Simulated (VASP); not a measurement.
# SiGe in VASP: a series of runs

The runs below take SiGe through single point, with PBE+D3(BJ).

All numbers are computed with VASP 6.6.1; they aren't measurements. Logs are shortened: lines on timing, memory, paths and dates and some standing lists are left out, and cuts for length are marked.

## 1. The cell of the first run

The cell holds a slab with vacuum, 4 atoms: a = 3.921 Å, b = 3.921 Å, c = 18.676 Å, α = 90.00°, β = 90.00°, γ = 120.00°.

## 2. Single point, PBE+D3(BJ)

Input file INCAR:

```
SYSTEM = SiGe
PREC     = Accurate       ! precision mode
ENCUT    = 410            ! plane-wave cutoff, eV
EDIFF    = 1E-6           ! SCF threshold, eV
ISMEAR   = 0              ! smearing method
SIGMA    = 0.1            ! smearing width, eV
LREAL    = .False.        ! projectors in reciprocal space
LASPH    = .True.         ! aspherical terms in the spheres
NELM     = 120            ! most SCF steps
ALGO     = Normal         ! electronic algorithm
ISIF     = 2              ! what is computed and relaxed
LWAVE    = .False.        ! write WAVECAR
LCHARG   = .True.         ! write CHGCAR
LDIPOL   = .True.       
IDIPOL   = 3            
DIPOL    = 0.5 0.5 0.380
GGA      = PE             ! functional
IVDW     = 12             ! dispersion correction
LELF     = .True.         ! ELF
LVHAR    = .True.       
LVACPOTAV= .True.       
NBANDS   = 26             ! bands
GGA_COMPAT= .False.      
NELMDL   = -8
```

Input file KPOINTS:

```
regular mesh
0
Gamma
  9 9 1
  0 0 0
```

Input file POSCAR:

```
SiGe
1.0
    3.9206516688      0.0000000000      0.0000000000
   -1.9603258344      3.3953839446      0.0000000000
    0.0000000000      0.0000000000     18.6760188852
Si Ge
2 2
Direct
    0.3333333333      0.6666666667      0.2724354411
    0.0000000000      1.0000000000      0.5180985811
    0.6666666667      0.3333333333      0.2409507094
    0.3333333333      0.6666666667      0.4866138495
```

Potentials or basis: VASP PAW PBE potentials, release 64 (Si, Ge_d).

Run with:

```
$ cat potpaw_PBE.64/Si/POTCAR potpaw_PBE.64/Ge_d/POTCAR > POTCAR
$ mpirun -np 1 vasp_std > vasp.out
```

OUTCAR:

```text
SYSTEM = SiGe
   PREC = Accurate
   ENCUT = 410
   EDIFF = 1E-6
   ISMEAR = 0
   LREAL = .False.
   LASPH = .True.
   NELM = 120
   ISIF = 2
   GGA = PE
   IVDW = 12
   NELMDL = -8
 IVDW          = 12

 ion  position               nearest neighbor table
   1  0.333  0.667  0.272-   3 2.34   3 2.34   3 2.34
   2  0.000  0.000  0.518-   4 2.34   4 2.34   4 2.34
   3  0.667  0.333  0.241-   1 2.34   1 2.34   1 2.34
   4  0.333  0.667  0.487-   2 2.34   2 2.34   2 2.34

  LATTYP: Found a hexagonal cell.
 ALAT       =     3.9206516688
 C/A-ratio  =     4.7634986382

  Lattice vectors:

 A1 = (   3.9206516688,   0.0000000000,   0.0000000000)
 A2 = (  -1.9603258344,   3.3953839446,   0.0000000000)
 A3 = (   0.0000000000,   0.0000000000,  18.6760188852)

Analysis of symmetry for initial positions (statically):
=====================================================================
 Subroutine PRICEL returns:
 Original cell was already a primitive cell.

 Routine SETGRP: Setting up the symmetry group for a
 hexagonal supercell.

 Subroutine GETGRP returns: Found  6 space group operations
 (whereof  6 operations were pure point group operations)
 out of a pool of 24 trial point group operations.

The static configuration has the point symmetry C_3v.

Analysis of symmetry for dynamics (positions and initial velocities):
=====================================================================
 Subroutine PRICEL returns:
 Original cell was already a primitive cell.

 Routine SETGRP: Setting up the symmetry group for a
 hexagonal supercell.

 Subroutine GETGRP returns: Found  6 space group operations
 (whereof  6 operations were pure point group operations)
 out of a pool of 24 trial point group operations.

The dynamic configuration has the point symmetry C_3v.

 Subroutine INISYM returns: Found  6 space group operations
 (whereof  6 operations are pure point group operations),
 and found     1 'primitive' translations

----------------------------------------------------------------------------------------

                                     Primitive cell

  volume of cell :     248.6174

  direct lattice vectors                    reciprocal lattice vectors
     3.920651669  0.000000000  0.000000000     0.255059639  0.147258751  0.000000000
    -1.960325834  3.395383945  0.000000000     0.000000000  0.294517503  0.000000000
     0.000000000  0.000000000 18.676018885     0.000000000  0.000000000  0.053544602

  length of vectors
     3.920651669  3.920651669 18.676018885     0.294517503  0.294517503  0.053544602

  position of ions in fractional coordinates (direct lattice)
     0.333333333  0.666666667  0.272435441
     0.000000000  0.000000000  0.518098581
     0.666666667  0.333333333  0.240950709
     0.333333333  0.666666667  0.486613850

  ion indices of the primitive-cell ions
   primitive index   ion index
                 1           1
                 2           2
                 3           3
                 4           4

----------------------------------------------------------------------------------------

 KPOINTS: regular mesh

Automatic generation of k-mesh.
 Grid dimensions read from file:
 generate k-points for:    9    9    1

 Generating k-lattice:

  Cartesian coordinates                     Fractional coordinates (reciprocal lattice)
     0.028339960  0.016362083  0.000000000     0.111111111  0.000000000  0.000000000
     0.000000000  0.032724167  0.000000000     0.000000000  0.111111111  0.000000000
     0.000000000  0.000000000  0.053544602     0.000000000  0.000000000  1.000000000

  Length of vectors
     0.032724167  0.032724167  0.053544602

  Shift w.r.t. Gamma in fractional coordinates (k-lattice)
     0.000000000  0.000000000  0.000000000

 Subroutine IBZKPT returns following result:
 ===========================================

 Found     12 irreducible k-points:

 Following reciprocal coordinates:
            Coordinates               Weight
  0.000000  0.000000  0.000000      1.000000
  0.111111  0.000000  0.000000      6.000000
  0.222222 -0.000000  0.000000      6.000000
  0.333333  0.000000  0.000000      6.000000
  0.444444 -0.000000  0.000000      6.000000
  0.111111  0.111111  0.000000      6.000000
  0.222222  0.111111  0.000000     12.000000
  0.333333  0.111111  0.000000     12.000000
  0.444444  0.111111  0.000000      6.000000
  0.222222  0.222222  0.000000      6.000000
  0.333333  0.222222  0.000000     12.000000
  0.333333  0.333333  0.000000      2.000000
   k-points           NKPTS =     12   k-points in BZ     NKDIM =     12   number of bands    NBANDS=     26
   number of dos      NEDOS =    301   number of ions     NIONS =      4
   total plane-waves  NPLWV =  98784
   dimension x,y,z NGX =    28 NGY =   28 NGZ =  126
   dimension x,y,z NGXF=    56 NGYF=   56 NGZF=  252
   ions per type =               2   2
   NGX,Y,Z   is equivalent  to a cutoff of  11.87, 11.87, 11.22 a.u.
   NGXF,Y,Z  is equivalent  to a cutoff of  23.75, 23.75, 22.43 a.u.
 SYSTEM =  SiGe
   PREC   = accura    normal or accurate (medium, high low for compatibility)
   ISTART =      0    job   : 0-new  1-cont  2-samecut
   ICHARG =      2    charge: 1-file 2-atom 10-const
   ISPIN  =      1    spin polarized calculation?
   LNONCOLLINEAR =      F non collinear calculations
   LSORBIT =      F    spin-orbit coupling
   LASPH  =      T    aspherical Exc in radial PAW
   ENCUT  =  410.0 eV  30.13 Ry    5.49 a.u.   6.47  6.47 30.83*2*pi/ulx,y,z
   NELM   =    120;   NELMIN=  2; NELMDL= -8     # of ELM steps
   EDIFF  = 0.1E-05   stopping-criterion for ELM
   LREAL  =      F    real-space projection
   EDIFFG = 0.1E-04   stopping-criterion for IOM
   NSW    =      0    number of steps for IOM
   IBRION =     -1    ionic relax: 0-MD 1-quasi-New 2-CG
   NFREE  =      0    steps in history (QN), initial steepest desc. (CG)
   ISIF   =      2    stress and relaxation
   ISYM   =      2    0-nonsym 1-usesym 2-fastsym
   POTIM  = 0.5000    time-step for ionic-motion
   TEBEG  =    0.0;   TEEND  =   0.0 temperature during run
   PSTRESS=    0.0 pullay stress
   NELECT =      36.0000    total number of electrons
   NUPDOWN=      -1.0000    fix difference up-down
   EMIN   =  10.00;   EMAX   =-10.00  energy-range for DOS
   EFERMI =   0.00;   METHOD = LEGACY
   ISMEAR =     0;   SIGMA  =   0.10  broadening in eV -4-tet -1-fermi 0-gaus
   EFERMI_NEDOS =   21; number of points for ismear=-14 and -15
   IALGO  =     38    algorithm
   IMIX   =      4    mixing-type and parameters
     AMIX     =   0.40;   BMIX     =  1.00
     AMIX_MAG =   1.60;   BMIX_MAG =  1.00
  volume/ion in A,a.u.               =      62.15       419.44
  Fermi-wavevector in a.u.,A,eV,Ry     =   0.859670  1.624541 10.055151  0.739033
  Thomas-Fermi vector in A             =   1.977060
   LORBIT       =      0    0 simple, 1 ext, 2 COOP (PROOUT), +10 PAW based schemes
   GGA     = PE    functional components
   LHFCALC =     F    Hartree Fock is set to
   AEXX    =    0.0000 exact exchange contribution
   IVDW    =    12    specifies the selected vdW correction
   LEPSILON=     F    determine dielectric tensor
   LRPA    =     F    only Hartree local field effects (RPA)
 non-spin polarized calculation
 Gauss-broadening in eV      SIGMA  =   0.10
  energy-cutoff  :      410.00
  volume of cell :      248.62
 maximum number of plane-waves:      4741
 NGX is ok and might be reduce to    28
   NGX = 13   NGY = 13   NGZ = 61

 dipolmoment           0.000000      0.000000     -0.009901 electrons x Angstroem

 number of electron      35.9999983 magnetization

 dipolmoment           0.000000      0.000000      0.008111 electrons x Angstroem

 Free energy of the ion-electron system (eV)
  ---------------------------------------------------
  ext. energy  EPLUGINS =         0.00000000
  ---------------------------------------------------
  free energy    TOTEN  =       -17.61069006 eV

  energy without entropy =      -17.60793414  energy(sigma->0) =      -17.60931210

 E-fermi :  -1.1665     XC(G=0):  -4.3439

 val. band max:       -1.1769530128   @ k =   0.3333   0.3333   0.0000
 cond. band min:      -1.1560705303   @ k =   0.3333   0.3333   0.0000
 fundamental gap:      0.0208824825
 Fermi energy:        -1.1665117715

 k-point     1 :       0.0000    0.0000    0.0000
  band No.  band energies     occupation
      1     -25.5721      2.00000
      2     -25.5508      2.00000
      3     -25.5393      2.00000
      4     -25.5393      2.00000
      5     -25.5200      2.00000
      6     -25.5200      2.00000
[... 18 lines left out ...]
     25       2.3773      0.00000
     26       2.3773      0.00000

 k-point     2 :       0.1111    0.0000    0.0000
  band No.  band energies     occupation
      1     -25.5713      2.00000
      2     -25.5500      2.00000
      3     -25.5398      2.00000
      4     -25.5393      2.00000
      5     -25.5204      2.00000
      6     -25.5199      2.00000
[... 18 lines left out ...]
     25       2.8650      0.00000
     26       2.9088      0.00000

 k-point     3 :       0.2222   -0.0000    0.0000
  band No.  band energies     occupation
      1     -25.5694      2.00000
      2     -25.5481      2.00000
      3     -25.5409      2.00000
      4     -25.5394      2.00000
      5     -25.5216      2.00000
      6     -25.5199      2.00000
[... 18 lines left out ...]
     25       3.9930      0.00000
     26       4.0734      0.00000

 k-point     4 :       0.3333    0.0000    0.0000
  band No.  band energies     occupation
      1     -25.5673      2.00000
      2     -25.5460      2.00000
      3     -25.5423      2.00000
      4     -25.5394      2.00000
      5     -25.5229      2.00000
      6     -25.5200      2.00000
[... 18 lines left out ...]
     25       4.8021      0.00000
     26       5.1485      0.00000

 k-point     5 :       0.4444   -0.0000    0.0000
  band No.  band energies     occupation
      1     -25.5660      2.00000
      2     -25.5447      2.00000
      3     -25.5432      2.00000
      4     -25.5395      2.00000
      5     -25.5238      2.00000
      6     -25.5200      2.00000
[... 18 lines left out ...]
     25       5.3095      0.00000
     26       5.3601      0.00000

 k-point     6 :       0.1111    0.1111    0.0000
  band No.  band energies     occupation
      1     -25.5700      2.00000
      2     -25.5487      2.00000
      3     -25.5405      2.00000
      4     -25.5394      2.00000
      5     -25.5212      2.00000
      6     -25.5200      2.00000
[... 18 lines left out ...]
     25       3.5513      0.00000
     26       3.8583      0.00000

 k-point     7 :       0.2222    0.1111    0.0000
  band No.  band energies     occupation
      1     -25.5679      2.00000
      2     -25.5466      2.00000
      3     -25.5417      2.00000
      4     -25.5395      2.00000
      5     -25.5224      2.00000
      6     -25.5201      2.00000
[... 18 lines left out ...]
     25       3.8749      0.00000
     26       4.0374      0.00000

 k-point     8 :       0.3333    0.1111    0.0000
  band No.  band energies     occupation
      1     -25.5661      2.00000
      2     -25.5448      2.00000
      3     -25.5428      2.00000
      4     -25.5397      2.00000
      5     -25.5234      2.00000
      6     -25.5202      2.00000
[... 18 lines left out ...]
     25       4.4033      0.00000
     26       5.0564      0.00000

 k-point     9 :       0.4444    0.1111    0.0000
  band No.  band energies     occupation
      1     -25.5655      2.00000
      2     -25.5442      2.00000
      3     -25.5432      2.00000
      4     -25.5398      2.00000
      5     -25.5238      2.00000
      6     -25.5203      2.00000
[... 18 lines left out ...]
     25       4.8791      0.00000
     26       5.2872      0.00000

 k-point    10 :       0.2222    0.2222    0.0000
  band No.  band energies     occupation
      1     -25.5662      2.00000
      2     -25.5449      2.00000
      3     -25.5424      2.00000
      4     -25.5399      2.00000
      5     -25.5231      2.00000
      6     -25.5204      2.00000
[... 18 lines left out ...]
     25       3.9120      0.00000
     26       3.9758      0.00000

 k-point    11 :       0.3333    0.2222    0.0000
  band No.  band energies     occupation
      1     -25.5650      2.00000
      2     -25.5437      2.00000
      3     -25.5428      2.00000
      4     -25.5403      2.00000
      5     -25.5235      2.00000
      6     -25.5208      2.00000
[... 18 lines left out ...]
     25       4.6511      0.00000
     26       5.3842      0.00000

 k-point    12 :       0.3333    0.3333    0.0000
  band No.  band energies     occupation
      1     -25.5646      2.00000
      2     -25.5432      2.00000
      3     -25.5428      2.00000
      4     -25.5406      2.00000
      5     -25.5234      2.00000
      6     -25.5212      2.00000
[... 18 lines left out ...]
     25       5.2921      0.00000
     26       5.3455      0.00000

------------------------ aborting loop because EDIFF is reached ----------------------------------------

 Edisp (eV)   -0.87208

 E8    (eV) :    -0.3842

  FORCE on cell =-STRESS in cart. coord.  units (eV):
  Direction    XX          YY          ZZ          XY          YZ          ZX
  --------------------------------------------------------------------------------------
  -------------------------------------------------------------------------------------
  Total      -0.21213    -0.21213    -1.22039     0.00000    -0.00000     0.00000
  in kB      -1.36705    -1.36705    -7.86465     0.00000    -0.00000     0.00000
  external pressure =       -3.53 kB  Pullay stress =        0.00 kB

 VOLUME and BASIS-vectors are now :
 -----------------------------------------------------------------------------
  energy-cutoff  :      410.00
  volume of cell :      248.62
      direct lattice vectors                 reciprocal lattice vectors
     3.920651669  0.000000000  0.000000000     0.255059639  0.147258751  0.000000000
    -1.960325834  3.395383945  0.000000000     0.000000000  0.294517503  0.000000000
     0.000000000  0.000000000 18.676018885     0.000000000  0.000000000  0.053544602

 POSITION                                       TOTAL-FORCE (eV/Angst)
 -----------------------------------------------------------------------------------
     -0.00000      2.26359      5.08801        -0.000000      0.000000      0.228242
      0.00000      0.00000      9.67602        -0.000000     -0.000000     -0.038268
      1.96033      1.13179      4.50000        -0.000000      0.000000      0.033219
     -0.00000      2.26359      9.08801         0.000000     -0.000000     -0.223193
 -----------------------------------------------------------------------------------
    total drift:                               -0.000000     -0.000000      0.003817

  FREE ENERGIE OF THE ION-ELECTRON SYSTEM (eV)
  ---------------------------------------------------
  free  energy   TOTEN  =       -18.4827661190 eV

  energy  without entropy=      -18.4800102068  energy(sigma->0) =      -18.48138816

 vacuum level on the upper side and lower side of the slab         3.437         3.327
```

Wall time 3.1 min (1 thread of Intel Xeon 8259CL, shared host); peak memory 0.32 GiB.

What came out:

```
Free energy                : -18.4828 eV
Largest force              : 0.228 eV/Å
Band gap on the k mesh     : 0.02 eV
Dispersion energy per atom : -0.218 eV
```

Forces on the atoms (eV/Å):
```
Si   0.000  0.000  0.228
Si   0.000  0.000 -0.038
Ge   0.000  0.000  0.033
Ge   0.000  0.000 -0.223
```

Levels at points of the mesh, in eV from the valence-band top:
| k point | band 14 | band 15 | band 16 | band 17 | band 18 | band 19 | band 20 | band 21 | band 22 | band 23 |
| --- | --- | --- | --- | --- | --- | --- | --- | --- | --- | --- |
| (0.00, 0.00, 0.00) | -2.88 | -0.80 | -0.80 | -0.76 | -0.76 | 1.27 | 1.32 | 2.07 | 3.44 | 3.53 |

Caveat: semilocal functionals underestimate gaps, and a narrow one can read as zero.

(Continued in part 2 of 2.)
